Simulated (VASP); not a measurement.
# MnTl2Sb2 (Ibam) in VASP: a series of runs, part 2 of 2

VASP 6.6.1. Earlier steps stand in the parts before.

## 3. Single point, r2SCAN

POSCAR reads:

```
MnTl2Sb2
1.0
    0.0000000000      0.0000000000      6.3743820000
    7.1101280000      0.0000000000      0.0000000000
    3.5550640000      6.7851140000     -3.1871910000
Tl Sb Mn
4 4 2
Direct
    0.1464100000      0.1856900000      0.2928200000
    0.8535900000      0.8143100000      0.7071800000
    0.3535900000      0.4785100000      0.7071800000
    0.6464100000      0.5214900000      0.2928200000
    0.8990500000      0.2850500000      0.7981000000
    0.1009500000      0.7149500000      0.2019000000
    0.6009500000      0.0831500000      0.2019000000
    0.3990500000      0.9168500000      0.7981000000
    0.2500000000      0.0000000000      0.0000000000
    0.7500000000      0.0000000000      0.0000000000
```

INCAR.step1 reads:

```
ALGO = Normal
EDIFF = 1E-4
ENCUT = 520
GGA = PE
ISMEAR = -1
LASPH = True
LCHARG = False
LREAL = False
LWAVE = True
NBANDS = 60
NELM = 80
PREC = Accurate
SIGMA = 0.0825
```

INCAR.step2 reads:

```
ALGO = Normal
EDIFF = 1E-6
ENCUT = 520
ISIF = 2
ISMEAR = -1
ISTART = 1
LASPH = True
LCHARG = False
LMIXTAU = True
LREAL = False
LWAVE = False
METAGGA = R2SCAN
NBANDS = 60
NELM = 80
PREC = Accurate
SIGMA = 0.0825
```

KPOINTS reads:

```
k-points
0
Gamma
  3 3 3
```

Potentials or basis: VASP PAW PBE potentials, release 64 (Tl_d, Sb, Mn_pv).

On the command line:

```console
$ cat potpaw_PBE.64/Tl_d/POTCAR potpaw_PBE.64/Sb/POTCAR potpaw_PBE.64/Mn_pv/POTCAR > POTCAR
$ cp INCAR.step1 INCAR
$ mpirun -np 1 vasp_std > vasp.out
$ cp INCAR.step2 INCAR
$ mpirun -np 1 vasp_std > vasp.out
```

OUTCAR:

```text
EDIFF = 1E-6
   ENCUT = 520
   ISIF = 2
   ISMEAR = -1
   ISTART = 1
   LASPH = True
   LREAL = False
   METAGGA = R2SCAN
   NELM = 80
   PREC = Accurate

 ion  position               nearest neighbor table
   1  0.146  0.186  0.293-   7 3.41   7 3.41   8 3.43   9 3.47  10 3.47   6 3.49   5 3.52   6 3.72
                             4 3.98   4 3.98
   2  0.854  0.814  0.707-   8 3.41   8 3.41   7 3.43  10 3.47   9 3.47   5 3.49   6 3.52   5 3.72
                             3 3.98   3 3.98
   3  0.354  0.479  0.707-   5 3.41   5 3.41   6 3.43   9 3.47  10 3.47   8 3.49   7 3.52   8 3.72
                             2 3.98   2 3.98
   4  0.646  0.521  0.293-   6 3.41   6 3.41   5 3.43  10 3.47   9 3.47   7 3.49   8 3.52   7 3.72
                             1 3.98   1 3.98
   5  0.899  0.285  0.798-   9 2.48  10 2.48   3 3.41   3 3.41   4 3.43   2 3.49   1 3.52   2 3.72
[... 7 lines left out ...]
   9  0.250  0.000  0.000-   5 2.48   7 2.48   6 2.48   8 2.48   1 3.47   3 3.47   2 3.47   4 3.47

  10  0.750  0.000  0.000-   6 2.48   8 2.48   5 2.48   7 2.48   2 3.47   4 3.47   3 3.47   1 3.47

  LATTYP: Found a body centered orthorhombic cell.
 ALAT       =     6.3743820000
 B/A-ratio  =     1.1154223264
 C/A-ratio  =     2.1288695908

  Lattice vectors:

 A1 = (   3.5550640000,  -6.7851140000,   3.1871910000)
 A2 = (  -3.5550640000,  -6.7851140000,  -3.1871910000)
 A3 = (   3.5550640000,   6.7851140000,  -3.1871910000)

Analysis of symmetry for initial positions (statically):
=====================================================================
 Subroutine PRICEL returns:
 Original cell was already a primitive cell.

 Routine SETGRP: Setting up the symmetry group for a
 body centered orthorhombic supercell.

 Subroutine GETGRP returns: Found  8 space group operations
 (whereof  4 operations were pure point group operations)
 out of a pool of  8 trial point group operations.

The static configuration has the point symmetry C_2h.
 The point group associated with its full space group is D_2h.
[... 138 lines left out ...]
   METAGGA = R2SCAN    functional components
   LHFCALC =     F    Hartree Fock is set to
   AEXX    =    0.0000 exact exchange contribution
   IVDW    =     0    specifies the selected vdW correction
   LEPSILON=     F    determine dielectric tensor
   LRPA    =     F    only Hartree local field effects (RPA)
 non-spin polarized calculation
  energy-cutoff  :      520.00
  volume of cell :      307.52
 maximum number of plane-waves:      8299
   NGX = 23   NGY = 27   NGZ = 31

 number of electron      98.0000006 magnetization

 Free energy of the ion-electron system (eV)
  ---------------------------------------------------
  ext. energy  EPLUGINS =         0.00000000
  ---------------------------------------------------
  free energy    TOTEN  =      -341.96328076 eV

  energy without entropy =     -341.83029669  energy(sigma->0) =     -341.89678872

 E-fermi :   5.2042     XC(G=0):  -9.7684

 val. band max:        5.0622692762   @ k =   0.0000   0.0000   0.3333
 cond. band min:       5.2100844483   @ k =   0.3333   0.0000   0.3333
 fundamental gap:      0.1478151722
 Fermi energy:         5.2041869754

 k-point     1 :       0.0000    0.0000    0.0000
  band No.  band energies     occupation
      1     -44.3365      2.00000
      2     -44.3002      2.00000
      3     -44.1898      2.00000
      4     -44.1867      2.00000
      5     -44.1847      2.00000
      6     -44.1817      2.00000
[... 493 lines left out ...]
     59       7.8055      0.00000
     60       8.1371      0.00000

------------------------ aborting loop because EDIFF is reached ----------------------------------------

  FORCE on cell =-STRESS in cart. coord.  units (eV):
  Direction    XX          YY          ZZ          XY          YZ          ZX
  --------------------------------------------------------------------------------------
  -------------------------------------------------------------------------------------
  Total        0.2152157      0.3211881     -4.1303647      0.0000000      0.0000000      0.0000000
  in kB        1.1212742      1.6733906    -21.5192102      0.0000000      0.0000000      0.0000000
  external PRESSURE =      -6.2415151 kB  Pullay stress =       0.0000000 kB

 VOLUME and BASIS-vectors are now :
 -----------------------------------------------------------------------------
  energy-cutoff  :      520.00
  volume of cell :      307.52
      direct lattice vectors                 reciprocal lattice vectors
     0.000000000  0.000000000  6.374382000     0.000000000  0.073690729  0.156877953
     7.110128000  0.000000000  0.000000000     0.140644444 -0.073690729  0.000000000
     3.555064000  6.785114000 -3.187191000     0.000000000  0.147381459  0.000000000

 POSITION                                       TOTAL-FORCE (eV/Angst)
 -----------------------------------------------------------------------------------
      2.36127      1.98682      0.00000        -0.044810      0.014714     -0.000000
      8.30392      4.79830      3.18719         0.044810     -0.014714      0.000000
      5.91634      4.79830     -0.00000        -0.044810     -0.014714      0.000000
      4.74885      1.98682      3.18719         0.044810      0.014714     -0.000000
      4.86404      5.41520      3.18719         0.198205     -0.263911     -0.000000
      5.80115      1.36991     -0.00000        -0.198205      0.263911      0.000000
      1.30897      1.36991      3.18719         0.198205      0.263911      0.000000
      9.35622      5.41520      0.00000        -0.198205     -0.263911     -0.000000
      0.00000      0.00000      1.59360        -0.000000      0.000000      0.000000
      0.00000      0.00000      4.78079         0.000000     -0.000000     -0.000000
 -----------------------------------------------------------------------------------
    total drift:                               -0.000000     -0.000000      0.000000

  FREE ENERGIE OF THE ION-ELECTRON SYSTEM (eV)
  ---------------------------------------------------
  free  energy   TOTEN  =      -341.9632807601 eV

  energy  without entropy=     -341.8302966878  energy(sigma->0) =     -341.89678872
```

OUTCAR.step1:

```text
EDIFF = 1E-4
   ENCUT = 520
   GGA = PE
   ISMEAR = -1
   LASPH = True
   LREAL = False
[... 748 lines left out ...]
      9.35622      5.41520      0.00000        -0.372419     -0.456435     -0.000000
      0.00000      0.00000      1.59360        -0.000000      0.000000     -0.000000
      0.00000      0.00000      4.78079        -0.000000      0.000000      0.000000
 -----------------------------------------------------------------------------------
    total drift:                               -0.000000     -0.000000      0.000000

  FREE ENERGIE OF THE ION-ELECTRON SYSTEM (eV)
  ---------------------------------------------------
  free  energy   TOTEN  =       -41.2637988379 eV

  energy  without entropy=      -41.0946312864  energy(sigma->0) =      -41.17921506
```

Run time: 5.7 min. Hardware: 1 thread of Intel Xeon 6975P-C (Granite Rapids), shared host; peak memory 0.49 GiB.

What came out:

```yaml
Free_energy: -341.9633 eV
Pressure: -0.6 GPa
Largest_force: 0.330 eV/Å
Band_gap_on_the_k_mesh: zero (bands 49 and 50 overlap by 0.53 eV)
```

Forces on the atoms (eV/Å):
```
Tl  -0.045  0.015  0.000
Tl   0.045 -0.015  0.000
Tl  -0.045 -0.015  0.000
Tl   0.045  0.015  0.000
Sb   0.198 -0.264  0.000
Sb  -0.198  0.264  0.000
Sb   0.198  0.264  0.000
Sb  -0.198 -0.264  0.000
Mn   0.000  0.000  0.000
Mn   0.000  0.000  0.000
```

Levels at points of the mesh, in eV from the Fermi level:
```
           k point  band 45  band 46  band 47  band 48  band 49  band 50  band 51  band 52  band 53  band 54
(0.00, 0.00, 0.00)    -0.89    -0.89    -0.53    -0.49    -0.24    -0.19     0.03     0.50     0.59     1.77
```

Caveat: the k points lie up to 0.36 Å⁻¹ apart, too coarse for converged energies and pressures of a metal; the PAW data sets were made with another functional, which shifts forces and pressure a little; spin-orbit coupling is left out, which moves the levels of the heavy elements; the run has no spin polarisation. Spin polarisation is off, so any magnetic state and its effect on volume and gap are missing.

## 4. Single point, r2SCAN

POSCAR is that of step 3.

INCAR.step1 reads:

```
SYSTEM = MnTl2Sb2
PREC     = Accurate       ! precision mode
ENCUT    = 520            ! plane-wave cutoff, eV
ISMEAR   = -1             ! smearing method
SIGMA    = 0.0825         ! smearing width, eV
LREAL    = .False.        ! projectors in reciprocal space
LASPH    = .True.         ! aspherical terms in the spheres
NELM     = 60             ! most SCF steps
NBANDS   = 60             ! bands
GGA      = PE             ! functional
ALGO     = Normal         ! electronic algorithm
EDIFF    = 1E-4           ! SCF threshold, eV
LWAVE    = .True.         ! write WAVECAR
LCHARG   = .False.        ! write CHGCAR
```

INCAR.step2 reads:

```
SYSTEM = MnTl2Sb2
PREC     = Accurate       ! precision mode
ENCUT    = 520            ! plane-wave cutoff, eV
EDIFF    = 1E-7           ! SCF threshold, eV
ISMEAR   = -1             ! smearing method
SIGMA    = 0.0825         ! smearing width, eV
LREAL    = .False.        ! projectors in reciprocal space
LASPH    = .True.         ! aspherical terms in the spheres
NELM     = 60             ! most SCF steps
ALGO     = Normal         ! electronic algorithm
ISIF     = 2              ! what is computed and relaxed
LWAVE    = .False.        ! write WAVECAR
LCHARG   = .True.         ! write CHGCAR
METAGGA  = R2SCAN         ! meta-GGA
LMIXTAU  = .True.       
LELF     = .True.         ! ELF
LVHAR    = .True.       
NBANDS   = 60             ! bands
ISTART   = 1
```

KPOINTS reads:

```
Automatic mesh
0
Gamma
  3 3 3
  0 0 0
```

On the command line:

```console
$ cat potpaw_PBE.64/Tl_d/POTCAR potpaw_PBE.64/Sb/POTCAR potpaw_PBE.64/Mn_pv/POTCAR > POTCAR
$ cp INCAR.step1 INCAR
$ mpirun -np 1 vasp_std > vasp.out
$ cp INCAR.step2 INCAR
$ mpirun -np 1 vasp_std > vasp.out
```

Run time: 5.8 min. Hardware: 1 thread of Intel Xeon 6975P-C (Granite Rapids), shared host; peak memory 0.51 GiB.

Results (log left out):

```
Free energy            : -341.9633 eV
Pressure               : -0.6 GPa
Largest force          : 0.330 eV/Å
Band gap on the k mesh : zero (bands 49 and 50 overlap by 0.53 eV)
```

Forces on the atoms (eV/Å):
```
Tl  -0.045  0.015  0.000
Tl   0.045 -0.015  0.000
Tl  -0.045 -0.015  0.000
Tl   0.045  0.015  0.000
Sb   0.198 -0.264  0.000
Sb  -0.198  0.264  0.000
Sb   0.198  0.264  0.000
Sb  -0.198 -0.264  0.000
Mn   0.000  0.000  0.000
Mn   0.000  0.000  0.000
```

Stress tensor (GPa, compression positive):
```
 0.12  0.00  0.00
 0.00  0.17  0.00
 0.00  0.00 -2.15
```

Levels at points of the mesh, in eV from the Fermi level:
| k point | band 46 | band 47 | band 48 | band 49 | band 50 | band 51 | band 52 | band 53 |
| --- | --- | --- | --- | --- | --- | --- | --- | --- |
| (0.00, 0.00, 0.00) | -0.89 | -0.53 | -0.49 | -0.24 | -0.19 | 0.03 | 0.50 | 0.59 |

Caveat: the k points lie up to 0.36 Å⁻¹ apart, too coarse for converged energies and pressures of a metal; the PAW data sets were made with another functional, which shifts forces and pressure a little; spin-orbit coupling is left out, which moves the levels of the heavy elements; the run has no spin polarisation.

The gap in the log of VASP goes by the Fermi energy; the results here count the filled bands.